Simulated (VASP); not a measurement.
A run of VASP 6.6.1:

INCAR

```
PREC = Accurate ; ENCUT = 520
EDIFF = 1E-7 ; ISMEAR = 0
SIGMA = 0.05 ; LREAL = F
LASPH = T ; NELM = 60
ALGO = Normal ; ISIF = 2
LWAVE = F ; LCHARG = T
GGA = PE ; LELF = T
LVHAR = T ; NBANDS = 16
```

KPOINTS

```
Automatic mesh
0
Gamma
  12 12 6
```

File POSCAR:

```
SiC
1.0
    3.0917664073      0.0000000000      0.0000000000
   -1.5458832036      2.6775482513      0.0000000000
    0.0000000000      0.0000000000      5.0740211774
Si C
2 2
Direct
    0.3333333333      0.6666666667      0.0045635313
    0.6666666667      0.3333333333      0.5045635313
    0.3694083443      0.6930754076      0.3607282340
    0.6666666667      0.3333333333      0.8804364687
```

Potentials or basis: VASP PAW PBE potentials, release 64 (Si, C).

Command:

```console
$ cat potpaw_PBE.64/Si/POTCAR potpaw_PBE.64/C/POTCAR > POTCAR
$ mpirun -np 1 vasp_std > vasp.out
```

Hardware: 1 thread of Intel(R) Xeon(R) Platinum 8488C (Sapphire Rapids), on a shared host.

Question: Estimate the wall time of this run.

Answer: Wall time 2.4 min on 1 thread of Intel(R) Xeon(R) Platinum 8488C (Sapphire Rapids) (shared host), peak memory 0.35 GiB. Counts: scf iterations 15, k points 436.
